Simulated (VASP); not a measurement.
Here is a VASP 6.6.1 calculation.

The input INCAR:

```
SYSTEM = ZnNi
ALGO = Normal
EDIFF = 1E-6
ENCUT = 600
GGA_COMPAT = .False.
ISIF = 2
ISMEAR = 0
LASPH = .True.
LCHARG = .False.
LREAL = .False.
LWAVE = .False.
NBANDS = 18
NELM = 120
PREC = Accurate
SIGMA = 0.1
```

File KPOINTS:

```
k-points
0
Gamma
  8 8 6
  0 0 0
```

File POSCAR:

```
ZnNi
1.0
    2.6338521845      0.0000000000      0.0000000000
    0.0000000000      2.6338521845      0.0000000000
    0.0000000000      0.0000000000      3.1841450343
Zn Ni
1 1
Direct
    0.5000000000      0.5000000000      0.5000000000
    0.0000000000      0.0000000000      0.0000000000
```

Potentials or basis: VASP PAW LDA potentials, release 64 (Zn, Ni).

The run is started by

```console
$ cat potpaw_LDA.64/Zn/POTCAR potpaw_LDA.64/Ni/POTCAR > POTCAR
$ mpirun -np 1 vasp_std > vasp.out
```

Problem. What does it give for the pressure?

Solution. 0.8 GPa.

Problem. Estimate the band gap on the k mesh.

Solution. Zero (bands 11 and 12 overlap by 6.61 eV).

Stress tensor (GPa, compression positive):
```
0.71 0.00 0.00
0.00 0.71 0.00
0.00 0.00 0.94
```

Spin polarisation is off, so any magnetic state and its effect on volume and gap are missing.

Cost: the LDA single point behind this (2 atoms in its input) took 13 s of wall time on one MPI rank of Intel Xeon 8481C. The host was shared with other jobs, which can slow a run.
